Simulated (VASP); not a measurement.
# CrCuO4 (P2_1/m) in VASP: single point with PBE+U

Aim: the single point of CrCuO4 with PBE+U.

All numbers are computed with VASP 6.6.1; they aren't measurements. Logs are shortened: lines on timing, memory, paths and dates and some standing lists are left out, and cuts for length are marked.

**1. The cell of the first run**

The structure is monoclinic, space group P2_1/m (No. 11). The conventional cell has a = 4.656 Å, b = 5.850 Å, c = 4.669 Å, α = 90.00°, β = 107.81°, γ = 90.00°. Cu (site symmetry -1) has 6 O at 1.91 to 2.15 Å within 2.5 Å. Cr (site symmetry m) has 4 O at 1.62 to 1.70 Å within 2.2 Å. Within 2.2 Å of O (site symmetry 1) lie 1 Cr at 1.62 Å and 1 Cu at 1.92 Å. O (site symmetry m) has 1 Cr at 1.70 Å and 2 Cu at 1.91 Å within 2.3 Å. O (site symmetry m) has 1 Cr at 1.63 Å and 2 Cu at 2.15 Å within 2.2 Å.

**2. Single point, PBE+U, collinear spin**

File INCAR:

```
SYSTEM = CrCuO4
  ALGO = Normal
  EDIFF = 1E-6
  ENCUT = 520
  GGA = PE
  ISIF = 2
  ISMEAR = -1
  ISPIN = 2
  ISYM = 0
  LASPH = .True.
  LCHARG = .False.
  LDAU = .True.
  LDAUJ = 0 0 0
  LDAUL = 2 2 -1
  LDAUPRINT = 1
  LDAUTYPE = 2
  LDAUU = 4.76 2.13 0
  LMAXMIX = 4
  LORBIT = 11
  LREAL = .False.
  LWAVE = .False.
  MAGMOM = 0.68 -0.68 0 0 0.04 -0.04 0.04 -0.04 0 0 0 0
  NBANDS = 63
  NELM = 150
  PREC = Accurate
  SIGMA = 0.1
```

File KPOINTS:

```
k-points
0
Gamma
  4 4 3
  0 0 0
```

File POSCAR:

```
CrCuO4
1.0
    2.7527249086      3.7712905929      0.0000332884
    2.7410732766     -3.7637062814     -0.0000101108
   -0.0000282719     -0.0000344586     -5.8499508482
Cu Cr O
2 2 8
Direct
    0.0001987256     -0.0004195254     -0.0002044551
    0.0002072118     -0.0004091183      0.4997954620
    0.3595545821      0.6188976638      0.7497949980
    0.6408484000      0.3802766838      0.2497973734
    0.2636697994      0.7543742693      0.9834701934
    0.7367337613      0.2447964062      0.4834747555
    0.7367444602      0.2448042388      0.0161253407
    0.2636669950      0.7543749259      0.5161165887
    0.2118801580      0.2357940704      0.7497987264
    0.7885185023      0.7633831032      0.2497977476
    0.2764430297      0.2974076613      0.2498025427
    0.7239598830      0.7017639865      0.7497904227
```

Potentials or basis: VASP PAW PBE potentials, release 64 (Cu, Cr_pv, O).

Started as:

```sh
$ cat potpaw_PBE.64/Cu/POTCAR potpaw_PBE.64/Cr_pv/POTCAR potpaw_PBE.64/O/POTCAR > POTCAR
$ mpirun -np 1 vasp_std > vasp.out
```

OUTCAR:

```text
SYSTEM = CrCuO4
   EDIFF = 1E-6
   ENCUT = 520
   GGA = PE
   ISIF = 2
   ISMEAR = -1
   ISPIN = 2
   ISYM = 0
   LASPH = .True.
   LORBIT = 11
   LREAL = .False.
   NELM = 150
   PREC = Accurate

 ion  position               nearest neighbor table
   1  0.000  1.000  1.000-  10 1.91   9 1.91   5 1.92   7 1.92  12 2.15  11 2.15
   2  0.000  1.000  0.500-   9 1.91  10 1.91   8 1.92   6 1.92  11 2.15  12 2.15
   3  0.360  0.619  0.750-   5 1.62   8 1.62  12 1.63   9 1.70
   4  0.641  0.380  0.250-   7 1.62   6 1.62  11 1.63  10 1.70
   5  0.264  0.754  0.983-   3 1.62   1 1.92
   6  0.737  0.245  0.483-   4 1.62   2 1.92
   7  0.737  0.245  0.016-   4 1.62   1 1.92
   8  0.264  0.754  0.516-   3 1.62   2 1.92
   9  0.212  0.236  0.750-   3 1.70   2 1.91   1 1.91
  10  0.789  0.763  0.250-   4 1.70   2 1.91   1 1.91
  11  0.276  0.297  0.250-   4 1.63   2 2.15   1 2.15
  12  0.724  0.702  0.750-   3 1.63   1 2.15   2 2.15

IMPORTANT INFORMATION: All symmetrisations will be switched off!
NOSYMM: (Re-)initialisation of all symmetry stuff for point group C_1.

----------------------------------------------------------------------------------------

                                     Primitive cell

  volume of cell :     121.0813

  direct lattice vectors                    reciprocal lattice vectors
     2.752724909  3.771290593  0.000033288     0.181840605  0.132432870 -0.000001659
     2.741073277 -3.763706281 -0.000010111     0.182207036 -0.132995810 -0.000000097
    -0.000028272 -0.000034459 -5.849950848     0.000000720  0.000000983 -0.170941607

  length of vectors
     4.669060629  4.656067835  5.849950848     0.224954375  0.225582112  0.170941607

  position of ions in fractional coordinates (direct lattice)
     0.000198726  0.999580475  0.999795545
     0.000207212  0.999590882  0.499795462
     0.359554582  0.618897664  0.749794998
     0.640848400  0.380276684  0.249797373
     0.263669799  0.754374269  0.983470193
     0.736733761  0.244796406  0.483474755
     0.736744460  0.244804239  0.016125341
     0.263666995  0.754374926  0.516116589
     0.211880158  0.235794070  0.749798726
     0.788518502  0.763383103  0.249797748
     0.276443030  0.297407661  0.249802543
     0.723959883  0.701763986  0.749790423

  ion indices of the primitive-cell ions
   primitive index   ion index
                 1           1
                 2           2
                 3           3
[... 263 lines left out ...]
  free energy    TOTEN  =       -73.04919880 eV

  energy without entropy =      -73.04774603  energy(sigma->0) =      -73.04847241

 E-fermi :   4.0776     XC(G=0): -11.3181

 val. band max:        3.6069468158   @ k =   0.5000   0.5000   0.0000
 cond. band min:       4.7407319182   @ k =  -0.2500  -0.0000   0.3333
 fundamental gap:      1.1337851025
 Fermi energy:         4.0776275087

 spin component 1

 k-point     1 :       0.0000    0.0000    0.0000
  band No.  band energies     occupation
      1     -40.7510      1.00000
      2     -40.7418      1.00000
      3     -40.6637      1.00000
      4     -40.6609      1.00000
      5     -40.6058      1.00000
      6     -40.6050      1.00000
[... 2969 lines left out ...]
     58       7.8611      0.00000
     59       9.2816      0.00000

 [... further k-points ...]

 [bands above 59 left out]

------------------------ aborting loop because EDIFF is reached ----------------------------------------

  FORCE on cell =-STRESS in cart. coord.  units (eV):
  Direction    XX          YY          ZZ          XY          YZ          ZX
  --------------------------------------------------------------------------------------
  -------------------------------------------------------------------------------------
  Total       14.0246281     14.1578858     13.9045566      0.1863747     -0.0001969     -0.0007547
  in kB      185.5773056    187.3406035    183.9884890      2.4661561     -0.0026054     -0.0099867
  external PRESSURE =     185.6354660 kB  Pullay stress =       0.0000000 kB

 VOLUME and BASIS-vectors are now :
 -----------------------------------------------------------------------------
  energy-cutoff  :      520.00
  volume of cell :      121.08
      direct lattice vectors                 reciprocal lattice vectors
     2.752724909  3.771290593  0.000033288     0.181840605  0.132432870 -0.000001659
     2.741073277 -3.763706281 -0.000010111     0.182207036 -0.132995810 -0.000000097
    -0.000028272 -0.000034459 -5.849950848     0.000000720  0.000000983 -0.170941607

 POSITION                                       TOTAL-FORCE (eV/Angst)
 -----------------------------------------------------------------------------------
      2.74044     -3.76141     -5.84876         0.000177     -0.000142      0.000049
      2.74051     -3.76140     -2.92379        -0.000155     -0.000162      0.000117
      2.68618     -0.97339     -4.38626        -0.105986     -0.002395      0.000253
      2.80644      0.98557     -1.46128         0.105820      0.002457     -0.000548
      2.79358     -1.84490     -5.75325         0.000294     -0.269893     -0.113267
      2.69902      1.85708     -2.82828        -0.000023      0.269789     -0.113093
      2.69908      1.85711     -0.09431        -0.000377      0.269762      0.113340
      2.79359     -1.84490     -3.01926         0.000159     -0.269775      0.112849
      1.22956     -0.08842     -4.38628        -0.345006      0.051967     -0.000038
      4.26306      0.10057     -1.46129         0.344886     -0.051699      0.000117
      1.57618     -0.07682     -1.46133        -0.444441     -0.101719      0.000397
      3.91643      0.08900     -4.38622         0.444652      0.101811     -0.000176
 -----------------------------------------------------------------------------------
    total drift:                               -0.000057     -0.000139      0.000192

  FREE ENERGIE OF THE ION-ELECTRON SYSTEM (eV)
  ---------------------------------------------------
  free  energy   TOTEN  =       -73.0491987955 eV

  energy  without entropy=      -73.0477460271  energy(sigma->0) =      -73.04847241

 total charge

# of ion       s       p       d       tot
------------------------------------------
    1        0.357   0.448   9.144   9.949
    2        0.357   0.448   9.144   9.949
    3        0.577   6.732   4.573  11.882
    4        0.577   6.732   4.573  11.882
    5        1.599   3.405   0.000   5.003
    6        1.599   3.405   0.000   5.003
    7        1.599   3.405   0.000   5.003
    8        1.599   3.405   0.000   5.003
    9        1.576   3.475   0.000   5.051
   10        1.576   3.475   0.000   5.051
   11        1.598   3.415   0.000   5.013
   12        1.598   3.415   0.000   5.013
--------------------------------------------------
tot         14.610  41.759  27.434  83.804

 magnetization (x)

# of ion       s       p       d       tot
------------------------------------------
    1       -0.000  -0.001   0.666   0.664
    2        0.000   0.001  -0.666  -0.664
    3       -0.000  -0.000  -0.000  -0.000
    4       -0.000   0.000  -0.000  -0.000
    5        0.004   0.032   0.000   0.036
    6       -0.004  -0.032   0.000  -0.036
    7        0.004   0.032   0.000   0.036
    8       -0.004  -0.032   0.000  -0.036
    9        0.000   0.000   0.000   0.000
   10       -0.000   0.000   0.000   0.000
   11       -0.000   0.000   0.000   0.000
   12        0.000   0.000   0.000   0.000
--------------------------------------------------
tot         -0.000   0.000  -0.000  -0.000
```

stdout:

```text
POSCAR found type information on POSCAR CuCrO
 POSCAR found :  3 types and      12 ions
 scaLAPACK will be used
 LDA part: xc-table for (Slater+PW92), standard interpolation
 POSCAR, INCAR and KPOINTS ok, starting setup
 FFT: planning ... GRIDC
 FFT: planning ... GRID_SOFT
 FFT: planning ... GRID
 WAVECAR not read
 entering main loop
```

Run time: 10 min. Hardware: 1 thread of Intel Xeon Platinum 8259CL at 2.50GHz (Skylake/Cascade Lake), shared host; peak memory 0.45 GiB.

Results:

- Free energy: -73.0492 eV
- Pressure: 18.6 GPa
- Largest force: 0.456 eV/Å
- Band gap on the k mesh: 1.13 eV, indirect (least direct gap 1.44 eV)
- Net moment: 0.00 μB per cell
- Site moments: Cu +0.66, -0.66; Cr -0.00; O +0.04, -0.04, +0.00 μB
- Valence electrons inside the program's atomic spheres: Cu 9.95; Cr 11.88; O 5.00, 5.05, 5.01

Forces on the atoms (eV/Å):
```
Cu   0.000  0.000  0.000
Cu   0.000  0.000  0.000
Cr  -0.106 -0.002  0.000
Cr   0.106  0.002 -0.001
O    0.000 -0.270 -0.113
O    0.000  0.270 -0.113
O    0.000  0.270  0.113
O    0.000 -0.270  0.113
O   -0.345  0.052  0.000
O    0.345 -0.052  0.000
O   -0.444 -0.102  0.000
O    0.445  0.102  0.000
```

Eigenvalues of the final occupation matrices:
| site | spin | trace | eigenvalues |
| --- | --- | --- | --- |
| site 1 d | 1 | 4.92 | 0.97 0.97 0.98 0.98 1.01 |
| site 1 d | 2 | 4.25 | 0.36 0.97 0.97 0.97 0.98 |
| site 2 d | 1 | 4.25 | 0.36 0.97 0.97 0.97 0.98 |
| site 2 d | 2 | 4.92 | 0.97 0.97 0.98 0.98 1.01 |
| site 3 d | 1 | 2.32 | 0.38 0.39 0.48 0.53 0.54 |
| site 3 d | 2 | 2.32 | 0.38 0.39 0.48 0.53 0.54 |
| site 4 d | 1 | 2.32 | 0.38 0.39 0.48 0.53 0.54 |
| site 4 d | 2 | 2.32 | 0.38 0.39 0.48 0.53 0.54 |
